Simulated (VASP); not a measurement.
A run of VASP 6.6.1:

The input INCAR:

```
ALGO     = Normal         # electronic algorithm
EDIFF    = 1E-6           # SCF threshold, eV
ENCUT    = 520            # plane-wave cutoff, eV
GGA      = PE             # functional
ISIF     = 2              # what is computed and relaxed
ISMEAR   = -1             # smearing method
LASPH    = True           # aspherical terms in the spheres
LCHARG   = False          # write CHGCAR
LREAL    = False          # projectors in reciprocal space
LWAVE    = False          # write WAVECAR
NBANDS   = 20             # bands
NELM     = 100            # most SCF steps
PREC     = Accurate       # precision mode
SIGMA    = 0.05           # smearing width, eV
```

KPOINTS

```
k-points
0
Gamma
  12 12 12
```

File POSCAR:

```
MnHg
1.0
    3.5418906304      0.0000000000      0.0000000000
    0.0000000000      3.5418906304      0.0000000000
    0.0000000000      0.0000000000      3.5688210640
Mn Hg
1 1
Direct
    0.5000000000      0.5000000000      0.5000000000
    0.0000000000      0.0000000000      0.0000000000
```

Potentials or basis: VASP PAW PBE potentials, release 64 (Mn_pv, Hg).

Launch:

```bash
$ cat potpaw_PBE.64/Mn_pv/POTCAR potpaw_PBE.64/Hg/POTCAR > POTCAR
$ mpirun -np 1 vasp_std > vasp.out
```

Hardware: 1 thread of Intel(R) Xeon(R) 6975P-C (Granite Rapids), on a shared host.

Q: Estimate the wall time of this run.

A: It took 55 s on 1 thread of Intel(R) Xeon(R) 6975P-C (Granite Rapids) (shared host), peak memory 0.29 GiB. Counts: scf iterations 14, k points 196.
